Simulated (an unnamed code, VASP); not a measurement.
# One calculation of B, two programs

```
CELL_PARAMETERS angstrom
0.47742 2.81034 -0.41553
-0.47503 -0.41041 2.81155
5.63027 0.92268 -0.92978
ATOMIC_POSITIONS crystal
B 0.45724 0.60454 0.96255
B 0.39546 0.54276 0.46256
B 0.00431 0.54182 0.27452
B 0.08051 0.39571 0.76293
B 0.60426 0.91950 0.26293
B 0.45821 0.99568 0.77452
```

Change from the starting cell: cell x2, atoms moved at random (sigma 0.1 Å) and cell strained at random (1.5 %), then relaxed without symmetry.

Alike in both runs: functional PBE; k mesh 8 × 8 × 4; occupations gaussian, width 0.2 eV; no spin polarisation.

The unnamed code relaxed the structure, and its values are those at the end. VASP's run is a single point on that final structure, the one shown.

```csv
,VASP,unnamed code
version,VASP 6.6.1,unnamed code
potentials or method,"VASP PAW PBE potentials, release 64 (B)","scalar-relativistic, plane waves, PAW"
plane-wave cutoff (eV),520,420
valence electrons in the cell,18,18
```

```tsv
	VASP	unnamed code	unnamed code less VASP
gap on the k mesh at the Fermi level (eV)	none	none	-
pressure (GPa)	0.1	0.1	-0.04
rms of the force components (eV/Å)	0.007	0.004	-0.0027
```

A gap of «none» marks a metal or a gap that the smearing closes. With one functional, cell and mesh, what is left measures potentials, basis and numerics.

Cost of the runs:

|  | unnamed code | VASP |
| --- | --- | --- |
| wall time | 5.6 min | not given |
| run on | 1 thread | 1 core |
| processor | Arm Neoverse N1 | Intel Xeon 8259CL |
| launch command | `dft run input.yaml --threads 1 --pin off --max-ram 2560MiB --backend cpu --events-out ev --progress --plain --runs-dir out` | `mpirun -np 1 vasp_std > vasp.out` |

Each time is that of a single run on a host shared with other jobs, which can slow it. The unnamed code's time covers its whole relaxation, of 21 steps. The unnamed code was a development build. These times show the scale of the cost.
